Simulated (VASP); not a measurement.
Crystal: Si.

```
Si
1.0
    -1.43978    1.73498    2.37149
     1.43978   -1.73498    2.37149
     1.43978    1.73498   -2.37149
Si
1
Direct
  0.00000 0.00000 0.00000
```

The cell was generated, and may not be a known phase.

```yaml
Program: VASP 6.6.1
Task: relaxation of cell and atoms
Functional: PBE
Potentials_or_basis: VASP PAW PBE potentials, release 64 (Si)
Cutoff: 600 eV
k_mesh: 8 × 8 × 8
Occupations: gaussian, width 0.1 eV
Spin: no spin polarisation
```

At the start: pressure -13.9 GPa; volume 23.70 Å³/atom.

Task: How do energy, volume and symmetry change on relaxing?

Result: Over 10 steps the energy falls by 648.7 meV/atom and the volume is 14.54 Å³/atom (-38.6 %); space group Immm (No. 71, to 0.1 Å) before and after.

The path:
| step | energy change (eV) | largest force (eV/Å) | pressure (GPa) | volume (Å³) |
| --- | --- | --- | --- | --- |
| 1 | 0.0000 | 0.0000 | -13.92 | 23.70 |
| 2 | -0.5116 | 0.0000 | -9.56 | 17.31 |
| 3 | -0.6135 | 0.0000 | 0.83 | 14.55 |
| 4 | -0.6451 | 0.0000 | 1.60 | 14.24 |
| 5 | -0.6454 | 0.0000 | 1.54 | 14.28 |
| 6 | -0.6455 | 0.0000 | 1.56 | 14.27 |
| 7 | -0.6485 | 0.0000 | -0.33 | 14.57 |
| 8 | -0.6485 | 0.0000 | -0.30 | 14.56 |
| 9 | -0.6485 | 0.0000 | -0.05 | 14.52 |
| 10 | -0.6487 | 0.0000 | -0.16 | 14.54 |

Final structure:
```
CELL_PARAMETERS angstrom
-1.31732 1.46562 1.88259
1.31732 -1.46562 1.88259
1.31732 1.46562 -1.88259
ATOMIC_POSITIONS crystal
Si 0.00000 0.00000 0.00000
```

Caveat: the volume moved by over 15 % at a fixed basis, so the end points are rough.

Cost: the PBE cell relaxation behind this took 47 s of wall time on one MPI rank of Intel Xeon Platinum 8559C (Emerald Rapids). The command was `mpirun -np 1 vasp_std > vasp.out`. The host was shared, so the time is rough.
